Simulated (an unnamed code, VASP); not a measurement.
## Cd3Pd: VASP beside the unnamed code

```xyz
4
Lattice="4.2685 0.0202 0.0259 0.0202 4.1661 0.0134 0.0259 0.0134 4.1870" Properties=species:S:1:pos:R:3 pbc="T T T"
Cd    4.2023    2.2508    2.1711
Cd    2.1352    0.0944    2.2544
Cd    2.1188    2.1332    4.0653
Pd    4.1217    0.1162    4.1781
```

Alike in both runs: task single point; functional LDA; k mesh 4 × 4 × 4; no spin polarisation.

```csv
,VASP,unnamed code
version,VASP 6.6.1,unnamed code
potentials or method,"VASP PAW LDA potentials, release 64 (Cd, Pd), cutoff 520 eV","plane waves, PAW"
occupations,"methfessel-paxton of order 1, width 0.1 eV","cold, width 0.1 eV"
valence electrons in the cell,46,78
```

The unnamed code gave:

| Quantity | Value |
| --- | --- |
| pressure (GPa) | -4.8 |
| traceless stress, the component that is largest in VASP (GPa) | -0.53 |
| rms of the force components (eV/Å) | 0.522 |

**Question.** Estimate VASP's values.

**Answer.** Pressure (GPa): -3.9; traceless stress, the component that is largest in VASP (GPa): -0.60; rms of the force components (eV/Å): 0.557.

LDA's correlation is that of Perdew and Zunger in VASP and of Perdew and Wang (1992) in the unnamed code. Atom by atom the forces differ by 0.035 eV/Å (rms over components). VASP's potentials hold 46 valence electrons a cell and the unnamed code's 78, so a difference there can come from the potentials and not from the codes. The unnamed code's warnings: stress scf threshold loose.

The k mesh is coarse, so the values compare programs but aren't converged.
